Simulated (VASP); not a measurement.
# NiO (Fm-3m) in VASP: a series of runs, part 2 of 2

VASP 6.6.1.

### 3 Single point, PBE+U, collinear spin, ferromagnetic start

Input file INCAR:

```
  ALGO = Normal
  EDIFF = 1E-6
  ENCUT = 600
  GGA = PE
  GGA_COMPAT = False
  ISIF = 2
  ISMEAR = -1
  ISPIN = 2
  LASPH = True
  LCHARG = False
  LDAU = True
  LDAUJ = 0 0
  LDAUL = 2 -1
  LDAUPRINT = 1
  LDAUTYPE = 2
  LDAUU = 6.2 0
  LMAXMIX = 4
  LORBIT = 11
  LREAL = False
  LWAVE = False
  MAGMOM = 4 0
  NBANDS = 19
  NELM = 200
  NUPDOWN = 4.0
  PREC = Accurate
  SIGMA = 0.03
```

Input file KPOINTS:

```
k-points
0
Gamma
  8 8 8
```

Input file POSCAR:

```
NiO
1.0
    0.0000000000      2.0950300000      2.0950300000
    2.0950300000      0.0000000000      2.0950300000
    2.0950300000      2.0950300000      0.0000000000
Ni O
1 1
Direct
    0.0000000000      0.0000000000      0.0000000000
    0.5000000000      0.5000000000      0.5000000000
```

Potentials or basis: VASP PAW PBE potentials, release 64 (Ni, O).

On the command line:

```console
$ cat potpaw_PBE.64/Ni/POTCAR potpaw_PBE.64/O/POTCAR > POTCAR
$ mpirun -np 1 vasp_std > vasp.out
```

OUTCAR:

```text
EDIFF = 1E-6
   ENCUT = 600
   GGA = PE
   ISIF = 2
   ISMEAR = -1
   ISPIN = 2
   LASPH = True
   LORBIT = 11
   LREAL = False
   NELM = 200
   NUPDOWN = 4.0
   PREC = Accurate

 ion  position               nearest neighbor table
   1  0.000  0.000  0.000-   2 2.10   2 2.10   2 2.10   2 2.10   2 2.10   2 2.10
   2  0.500  0.500  0.500-   1 2.10   1 2.10   1 2.10   1 2.10   1 2.10   1 2.10

  LATTYP: Found a face centered cubic cell.
 ALAT       =     4.1900600000

  Lattice vectors:

 A1 = (   0.0000000000,   2.0950300000,   2.0950300000)
 A2 = (   2.0950300000,   0.0000000000,   2.0950300000)
 A3 = (   2.0950300000,   2.0950300000,   0.0000000000)

Analysis of symmetry for initial positions (statically):
=====================================================================
 Subroutine PRICEL returns:
 Original cell was already a primitive cell.

 Routine SETGRP: Setting up the symmetry group for a
 face centered cubic supercell.

[... 231 lines left out ...]
      5       0.6309      1.00000
      6       0.6309      1.00000
[... 1049 lines left out ...]
     18      39.2088      0.00000
     19      40.3018      0.00000

 [... further k-points ...]

------------------------ aborting loop because EDIFF is reached ----------------------------------------

  FORCE on cell =-STRESS in cart. coord.  units (eV):
  Direction    XX          YY          ZZ          XY          YZ          ZX
  --------------------------------------------------------------------------------------
  -------------------------------------------------------------------------------------
  Total        8.7766262      8.7766262      8.7766262      0.0000000     -0.0000000      0.0000000
  in kB      764.6055544    764.6055544    764.6055544      0.0000000     -0.0000000      0.0000000
  external PRESSURE =     764.6055544 kB  Pullay stress =       0.0000000 kB

 VOLUME and BASIS-vectors are now :
 -----------------------------------------------------------------------------
  energy-cutoff  :      600.00
  volume of cell :       18.39
      direct lattice vectors                 reciprocal lattice vectors
     0.000000000  2.095030000  2.095030000    -0.238660067  0.238660067  0.238660067
     2.095030000  0.000000000  2.095030000     0.238660067 -0.238660067  0.238660067
     2.095030000  2.095030000  0.000000000     0.238660067  0.238660067 -0.238660067

 POSITION                                       TOTAL-FORCE (eV/Angst)
 -----------------------------------------------------------------------------------
      0.00000      0.00000      0.00000         0.000000     -0.000000      0.000000
      2.09503      2.09503      2.09503        -0.000000      0.000000      0.000000
 -----------------------------------------------------------------------------------
    total drift:                                0.000000     -0.000000     -0.000000

  FREE ENERGIE OF THE ION-ELECTRON SYSTEM (eV)
  ---------------------------------------------------
  free  energy   TOTEN  =        -1.4095153006 eV

  energy  without entropy=       -1.4053422805  energy(sigma->0) =       -1.40742879

 total charge

# of ion       s       p       d       tot
------------------------------------------
    1        0.583   0.474   7.938   8.995
    2        1.634   3.253   0.000   4.887
--------------------------------------------------
tot          2.217   3.727   7.938  13.882

 magnetization (x)

# of ion       s       p       d       tot
------------------------------------------
    1        0.280   0.159   2.092   2.531
    2        0.102   0.919   0.000   1.021
--------------------------------------------------
tot          0.383   1.078   2.092   3.552
```

Wall time 40 s (1 thread of Intel Xeon (Emerald Rapids), shared host); peak memory 0.15 GiB.

What came out:

```
Free energy                                           : -1.4095 eV
Pressure                                              : 76.5 GPa
Net moment                                            : 4.00 μB per cell
Site moments                                          : Ni +2.53; O +1.02 μB
Valence electrons inside the program's atomic spheres : Ni 8.99; O 4.89
```

Eigenvalues of the final occupation matrices:
```
    site  spin  trace               eigenvalues
site 1 d     1   5.03  0.98 0.98 0.98 1.04 1.04
site 1 d     2   2.93  0.11 0.11 0.90 0.90 0.90
```

Caveat: the cell stands under pressure; the total moment is fixed, so each spin has its own Fermi level and the state may be an excited one; a cell with one magnetic atom can't hold antiferromagnetic order, which such compounds often take. The state reached can hang on the start; a lower one may exist.

### 4 Single point, PBE+U, collinear spin, ferromagnetic start

Input file INCAR:

```
SYSTEM = NiO
ALGO = Normal
EDIFF = 1E-6
ENCUT = 600
GGA = PE
GGA_COMPAT = .FALSE.
ISIF = 2
ISMEAR = -1
ISPIN = 2
LASPH = .TRUE.
LCHARG = .FALSE.
LDAU = .TRUE.
LDAUJ = 0 0
LDAUL = 2 -1
LDAUPRINT = 1
LDAUTYPE = 2
LDAUU = 6.2 0
LMAXMIX = 4
LORBIT = 11
LREAL = .FALSE.
LWAVE = .FALSE.
MAGMOM = 2 0
NBANDS = 19
NELM = 200
PREC = Accurate
SIGMA = 0.03
```

Input file KPOINTS:

```
k-points
0
G
  8 8 8
  0 0 0
```

POSCAR is that of step 3.

Potentials or basis: VASP PAW PBE potentials, release 64 (Ni, O).

On the command line:

```console
$ cat potpaw_PBE.64/Ni/POTCAR potpaw_PBE.64/O/POTCAR > POTCAR
$ mpirun -np 1 vasp_std > vasp.out
```

OUTCAR:

```text
SYSTEM = NiO
   EDIFF = 1E-6
   ENCUT = 600
   GGA = PE
   ISIF = 2
   ISMEAR = -1
   ISPIN = 2
   LASPH = .TRUE.
   LORBIT = 11
   LREAL = .FALSE.
   NELM = 200
   PREC = Accurate

 ion  position               nearest neighbor table
   1  0.000  0.000  0.000-   2 2.10   2 2.10   2 2.10   2 2.10   2 2.10   2 2.10
   2  0.500  0.500  0.500-   1 2.10   1 2.10   1 2.10   1 2.10   1 2.10   1 2.10

  LATTYP: Found a face centered cubic cell.
 ALAT       =     4.1900600000

  Lattice vectors:

 A1 = (   0.0000000000,   2.0950300000,   2.0950300000)
 A2 = (   2.0950300000,   0.0000000000,   2.0950300000)
 A3 = (   2.0950300000,   2.0950300000,   0.0000000000)

[... 1307 lines left out ...]
  energy-cutoff  :      600.00
  volume of cell :       18.39
      direct lattice vectors                 reciprocal lattice vectors
     0.000000000  2.095030000  2.095030000    -0.238660067  0.238660067  0.238660067
     2.095030000  0.000000000  2.095030000     0.238660067 -0.238660067  0.238660067
     2.095030000  2.095030000  0.000000000     0.238660067  0.238660067 -0.238660067

 POSITION                                       TOTAL-FORCE (eV/Angst)
 -----------------------------------------------------------------------------------
      0.00000      0.00000      0.00000         0.000000      0.000000      0.000000
      2.09503      2.09503      2.09503         0.000000      0.000000      0.000000
 -----------------------------------------------------------------------------------
    total drift:                                0.000000     -0.000000     -0.000000

  FREE ENERGIE OF THE ION-ELECTRON SYSTEM (eV)
  ---------------------------------------------------
  free  energy   TOTEN  =       -10.1675312278 eV

  energy  without entropy=      -10.1675312278  energy(sigma->0) =      -10.16753123

 total charge

# of ion       s       p       d       tot
------------------------------------------
    1        0.341   0.419   8.217   8.977
    2        1.544   3.481   0.000   5.025
--------------------------------------------------
tot          1.885   3.899   8.217  14.001

 magnetization (x)

# of ion       s       p       d       tot
------------------------------------------
    1        0.012   0.013   1.800   1.824
    2        0.017   0.152   0.000   0.170
--------------------------------------------------
tot          0.029   0.166   1.800   1.994
```

OSZICAR:

```text
N       E                     dE             d eps       ncg     rms          rms(c)
DAV:   1     0.942942491966E+02    0.94294E+02   -0.84126E+03  2364   0.124E+03
DAV:   2    -0.353500492799E+01   -0.97829E+02   -0.85476E+02  2288   0.253E+02
DAV:   3    -0.964121247407E+01   -0.61062E+01   -0.59448E+01  2456   0.631E+01
DAV:   4    -0.969848612910E+01   -0.57274E-01   -0.57218E-01  2427   0.601E+00
DAV:   5    -0.969912770336E+01   -0.64157E-03   -0.64152E-03  2450   0.615E-01    0.156E+01
DAV:   6    -0.980141612168E+01   -0.10229E+00   -0.14123E+01  2445   0.680E+01    0.190E+01
DAV:   7    -0.981650678557E+01   -0.15091E-01   -0.12154E+00  2402   0.252E+01    0.929E+00
DAV:   8    -0.100496103217E+02   -0.23310E+00   -0.18027E-01  2619   0.464E+00    0.576E+00
DAV:   9    -0.101600592667E+02   -0.11045E+00   -0.60920E-02  2549   0.709E+00    0.546E-01
DAV:  10    -0.101669399763E+02   -0.68807E-02   -0.27929E-02  2732   0.208E+00    0.507E-01
DAV:  11    -0.101670071581E+02   -0.67182E-04   -0.29016E-03  2614   0.971E-01    0.148E-01
DAV:  12    -0.101674439379E+02   -0.43678E-03   -0.29052E-04  2275   0.506E-01    0.537E-02
DAV:  13    -0.101675246790E+02   -0.80741E-04   -0.13089E-04  2925   0.185E-01    0.201E-02
DAV:  14    -0.101675311742E+02   -0.64953E-05   -0.28231E-05  2479   0.503E-02    0.859E-03
DAV:  15    -0.101675312278E+02   -0.53562E-07   -0.70927E-07  1693   0.103E-02
   1 F= -.10167531E+02 E0= -.10167531E+02  d E =-.838497E-12  mag=     2.0000
```

Run time: 24 s. Hardware: 1 thread of Intel Xeon 8481C, shared host; peak memory 0.16 GiB.

Results:

* Free energy: -10.1675 eV
* Pressure: 0.6 GPa
* Band gap on the k mesh: 2.54 eV (least direct gap 3.37 eV)
* Net moment: 2.00 μB per cell
* Site moments: Ni +1.82; O +0.17 μB
* Valence electrons inside the program's atomic spheres: Ni 8.98; O 5.03

Levels at points of the mesh, in eV from the valence-band top:
Spin up:
| k point | band 6 | band 7 | band 8 | band 9 | band 10 | band 11 | band 12 | band 13 |
| --- | --- | --- | --- | --- | --- | --- | --- | --- |
| (0.00, 0.00, 0.00) | -5.00 | -1.38 | -1.38 | -1.38 | 2.69 | 17.86 | 17.86 | 17.86 |
| (0.50, 0.00, 0.00) | -4.50 | -3.10 | 0.00 | 0.00 | 6.73 | 11.07 | 14.95 | 14.95 |
| (0.50, 0.50, 0.00) | -4.18 | -4.18 | -2.74 | -2.74 | 7.00 | 11.49 | 11.89 | 17.65 |
Spin down:
```tsv
k point	band 4	band 5	band 6	band 7	band 8	band 9	band 10	band 11
(0.00, 0.00, 0.00)	-4.01	-1.04	-1.04	-1.04	2.54	2.54	3.03	18.12
(0.50, 0.00, 0.00)	-4.03	-2.21	-1.96	-1.96	4.86	4.86	6.91	11.52
(0.50, 0.50, 0.00)	-3.11	-3.11	-2.42	-2.42	2.99	3.43	7.64	11.78
```

Eigenvalues of the final occupation matrices:
```tsv
site	spin	trace	eigenvalues
site 1 d	1	5.02	0.98 0.98 0.98 1.04 1.04
site 1 d	2	3.22	0.14 0.14 0.98 0.98 0.98
```

Caveat: a cell with one magnetic atom can't hold antiferromagnetic order, which such compounds often take. The state reached can hang on the start; a lower one may exist.

### 5 Summary

```tsv
fixed moment (μB)	pressure (GPa)	moment (μB)
2.0	0.6	2.00
4.0	76.5	4.00
-	0.6	2.00
```

Alike in all rows: task single point; level PBE+U; potentials or basis VASP PAW PBE potentials, release 64 (Ni, O); spin collinear, ferromagnetic start; Ni d U = 6.2 eV; cell as given; k mesh 8 × 8 × 8; cutoff (eV) 600; smearing fermi-dirac 0.03 eV.

Caveats: a cell with one magnetic atom can't hold antiferromagnetic order, which such compounds often take; the total moment is fixed, so each spin has its own Fermi level and the state may be an excited one (at least some runs); the cell stands under pressure (at least some runs).

Absolute energies hang on the potentials; compare differences alone.
